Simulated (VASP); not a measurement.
A run of VASP 6.6.1 is set up as follows.

The input INCAR:

```
SYSTEM = Lu
  ALGO = Normal
  EDIFF = 1E-6
  ENCUT = 520
  GGA = CA
  ISIF = 2
  ISMEAR = 0
  LASPH = .TRUE.
  LCHARG = .FALSE.
  LREAL = .FALSE.
  LWAVE = .FALSE.
  NBANDS = 18
  NELM = 80
  PREC = Accurate
  SIGMA = 0.05
```

The input KPOINTS:

```
k-points
0
G
  8 8 8
  0 0 0
```

POSCAR

```
Lu
1.0
    3.6409900000      0.0000000000      0.0000000000
    0.0000000000      3.6409900000      0.0000000000
    0.0000000000      0.0000000000      3.6409900000
Lu
1
Direct
    0.5000000000      0.5000000000      0.5000000000
```

Potentials or basis: VASP PAW PBE potentials, release 64 (Lu).

The run is started by

```sh
$ cat potpaw_PBE.64/Lu/POTCAR > POTCAR
$ mpirun -np 1 vasp_std > vasp.out
```

Predict the band gap on the k mesh.

zero (an odd number of electrons rules out a gap without spin polarisation).

Estimate the pressure.

-7.8 GPa.

Caveat: the cell stands under tension; the PAW data sets were made with another functional, which shifts forces and pressure a little; spin-orbit coupling is left out, which moves the levels of the heavy elements.

The LDA single point behind this took 24 s on one MPI rank of Intel Xeon Platinum 8259CL (Skylake/Cascade Lake). The host was shared with other jobs.
